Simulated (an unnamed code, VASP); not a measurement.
## One calculation of Zr3S2, two programs

The input INCAR:

```
SYSTEM = Zr3S2
  PREC = Accurate
  ENCUT = 600
  EDIFF = 1E-6
  ISMEAR = 0
  SIGMA = 0.1
  LREAL = .FALSE.
  LASPH = .TRUE.
  NELM = 80
  ALGO = Fast
  ISIF = 3
  LWAVE = .FALSE.
  LCHARG = .FALSE.
  GGA = PE
  IBRION = 2
  NSW = 100
  EDIFFG = -0.01
```

File KPOINTS:

```
regular mesh
0
G
  12 12 4
  0 0 0
```

Contents of POSCAR:

```
Zr3S2
1.0
    3.5761061664      0.0000000000      0.0000000000
   -1.7880530832      3.0969987867      0.0000000000
    0.0000000000      0.0000000000      8.7588455028
Zr S
3 2
Direct
    0.0000000000      0.0000000000      0.0000000000
    0.6666666667      0.3333333333      0.3523486218
    0.3333333333      0.6666666667      0.6476513782
    0.6666666667      0.3333333333      0.8212434089
    0.3333333333      0.6666666667      0.1787565911
```

Input for the unnamed code:

```yaml
crystal:
  lattice:
    - [3.5761061664, 0.0, 0.0]
    - [-1.7880530832, 3.0969987867, 0.0]
    - [0.0, 0.0, 8.7588455028]
  atoms:
    - { symbol: Zr, position: [0.0, 0.0, 0.0] }
    - { symbol: Zr, position: [0.6666666667, 0.3333333333, 0.3523486218] }
    - { symbol: Zr, position: [0.3333333333, 0.6666666667, 0.6476513782] }
    - { symbol: S, position: [0.6666666667, 0.3333333333, 0.8212434089] }
    - { symbol: S, position: [0.3333333333, 0.6666666667, 0.1787565911] }
basis:
  ecutwfc: 420
kpoints:
  mp_grid: { grid: [12, 12, 4] }
hamiltonian:
  xc: pbe
scf:
  occupations: { method: gaussian, width: 0.1 }
output:
  forces: true
  stress: true
  eigenvalues: true
  write_density: true
  write_potential: true
  elf: true
  volumetric_format: npy
relax:
  adjacent_minimum: "off"
  f_tol: 0.01
  max_steps: 80
  cell: { stress_tol: 0.05 }
```

Change from the starting cell: built by hand: Rocksalt with ordered S-layer vacancies (P-3m1, No. 164).

Alike in both runs: task relaxation of cell and atoms; functional PBE; k mesh 12 × 12 × 4; occupations gaussian, width 0.1 eV; no spin polarisation.

|  | VASP | unnamed code |
| --- | --- | --- |
| version | VASP 6.6.1 | unnamed code |
| potentials or method | VASP PAW PBE potentials, release 64 (Zr_sv, S) | scalar-relativistic, plane waves, PAW |
| plane-wave cutoff (eV) | 600 | 420 |
| valence electrons in the cell | 48 | 48 |

The unnamed code gave:

- gap on the k mesh at the Fermi level, each at its own relaxed structure (eV): none
- relaxed volume (Å³/atom): 19.43
- relaxed length of the cell vector where the two differ most in proportion (Å): 8.699

Problem. Estimate VASP's values.

Solution. gap on the k mesh at the Fermi level, each at its own relaxed structure (eV): none; relaxed volume (Å³/atom): 19.43; relaxed length of the cell vector where the two differ most in proportion (Å): 8.702.

A gap of «none» marks a metal or a gap that the smearing closes.

Run times:

|  | unnamed code | VASP |
| --- | --- | --- |
| wall time | 36 s | not given |
| run on | 1 thread | 1 core |
| processor | Intel Xeon 6975P-C (Granite Rapids) | virtual AMD Turin |
| launch command | `dft run input.yaml --threads 1 --pin off --max-ram 2560MiB --backend cpu --events-out ev --progress --plain --runs-dir out` | `mpirun -np 1 vasp_std > vasp.out` |

Each time is that of a single run on a host shared with other jobs, which can slow it. The unnamed code's time covers its whole relaxation, of 6 steps. The unnamed code was a development build.
